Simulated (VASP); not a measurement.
A run of VASP 6.6.1 is set up as follows.

INCAR

```
SYSTEM = Sn
  PREC = Accurate
  ENCUT = 500
  EDIFF = 1E-7
  ISMEAR = -1
  SIGMA = 0.02
  LREAL = .FALSE.
  LASPH = .TRUE.
  NELM = 120
  ALGO = Normal
  ISIF = 8
  LWAVE = .FALSE.
  LCHARG = .FALSE.
  GGA = PE
  IBRION = 2
  NSW = 50
  EDIFFG = -0.02
  GGA_COMPAT = .FALSE.
  NELMIN = 4
```

Contents of KPOINTS:

```
regular mesh
0
G
  7 7 7
  0 0 0
```

Contents of POSCAR:

```
Sn
1.0
    0.0000000000      3.2333428000      3.2333428000
    3.2333428000      0.0000000000      3.2333428000
    3.2333428000      3.2333428000      0.0000000000
Sn
2
Direct
    0.0000000000      0.0000000000      0.0000000000
    0.2500000000      0.2500000000      0.2500000000
```

Potentials or basis: VASP PAW PBE potentials, release 64 (Sn_d).

Run with:

```bash
$ cat potpaw_PBE.64/Sn_d/POTCAR > POTCAR
$ mpirun -np 1 vasp_std > vasp.out
```

(1) What does it give for the relaxed cell?

(2) What does it give for the space group after relaxing (to 0.1 Å)?

(3) Predict the band gap on the k mesh.

(4) What does it give for the relaxed volume?

Results:

(1) a = 4.704 Å, b = 4.704 Å, c = 4.704 Å, α = 60.00°, β = 60.00°, γ = 60.00°.

(2) Fd-3m (No. 227).

(3) zero (bands 14 and 15 overlap by 0.20 eV).

(4) 36.80 Å³/atom.

Caveat: spin-orbit coupling is left out, which moves the levels of the heavy elements.

Run time: the PBE cell relaxation behind this (2 atoms in its input) took 62 s of wall time on one MPI rank of Intel Xeon 8481C. The host was shared, so the time is rough.
